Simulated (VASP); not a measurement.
Wanted: the native input for a VASP 6.6.1 run.

```yaml
Task: single point
Functional: PBE
Potentials_or_basis: VASP PAW PBE potentials, release 64 (S, C, N, H)
Cutoff: 520 eV
k_mesh: 1 × 1 × 1
Occupations: fermi-dirac, width 0.02 eV
Spin: no spin polarisation
Dipole_correction: no
Further_INCAR_settings: ALGO = Normal; EDIFF = 1e-06; NBANDS = 68
```

The structure of H3CS2N lies in POSCAR:

```
H3CS2N
1.0
    8.2228990000      0.0000000000      0.0000000000
    0.0000000000      8.2228990000      0.0000000000
    0.0000000000      0.0000000000      8.2228990000
S C N H
8 4 4 12
Direct
    0.2225735717      0.1382480801      0.8304978573
    0.3477848871      0.2255044115      0.4825548751
    0.5787253376      0.8468911025      0.5373652285
    0.7964466060      1.0594681997      0.7691204769
    0.6556081985      0.5899622505      0.2909922644
    0.9131572697      0.8266549303      0.1320580491
    0.1582167068      0.6966521175      0.7152951775
   -0.0996728769      0.4371815828      0.6181883056
    0.2943730672      0.1816391032      0.6658843797
    0.6943658192      0.9460896942      0.6521665899
    0.7868028052      0.7101266840      0.2195576037
    0.0258424675      0.5716475418      0.6668329503
    0.5333642065      0.4615282275      0.8345961686
    0.6566054137      0.1903708169      0.2279609661
    0.2954432494      0.7222027171      0.1824782233
    0.0595045616      0.2879762964      0.1800459911
    0.4630240503      0.4197424777      0.9311922717
    0.6148196640      0.5355410543      0.8951709124
    0.4703572305      0.5174817300      0.7472303868
    0.7801992947      0.1614637368      0.2314390582
    0.5857788111      0.0982135376      0.2767272224
    0.6234540884      0.2168821483      0.1101314755
    0.3095866798      0.8456141806      0.1901275937
    0.3221491593      0.6901702186      0.0672025766
    0.1682983094      0.7010422966      0.2013037008
    0.1515767128      0.3624390863      0.1595422734
   -0.0537766547      0.3416678230      0.1477337859
    0.0628367198      0.2819686828      0.3030804586
```

The input as run:

INCAR

```
  PREC = Accurate
  ENCUT = 520
  EDIFF = 1E-6
  ISMEAR = -1
  SIGMA = 0.02
  LREAL = False
  LASPH = True
  NELM = 120
  ALGO = Normal
  ISIF = 2
  LWAVE = False
  LCHARG = False
  GGA = PE
  NBANDS = 68
  GGA_COMPAT = False
```

KPOINTS

```
Automatic mesh
0
Gamma
  1 1 1
```

Potentials or basis: VASP PAW PBE potentials, release 64 (S, C, N, H).

The run is started by

```sh
$ cat potpaw_PBE.64/S/POTCAR potpaw_PBE.64/C/POTCAR potpaw_PBE.64/N/POTCAR potpaw_PBE.64/H/POTCAR > POTCAR
$ mpirun -np 1 vasp_gam > vasp.out
```

It gave:

```json
{
  "Pressure": "-0.4 GPa",
  "Largest force": "3.829 eV/Å"
}
```

Caveat: the k points lie up to 0.76 Å⁻¹ apart.

It took 74 s on 1 thread of Intel Xeon 8481C, on a shared host, peak memory 0.61 GiB.
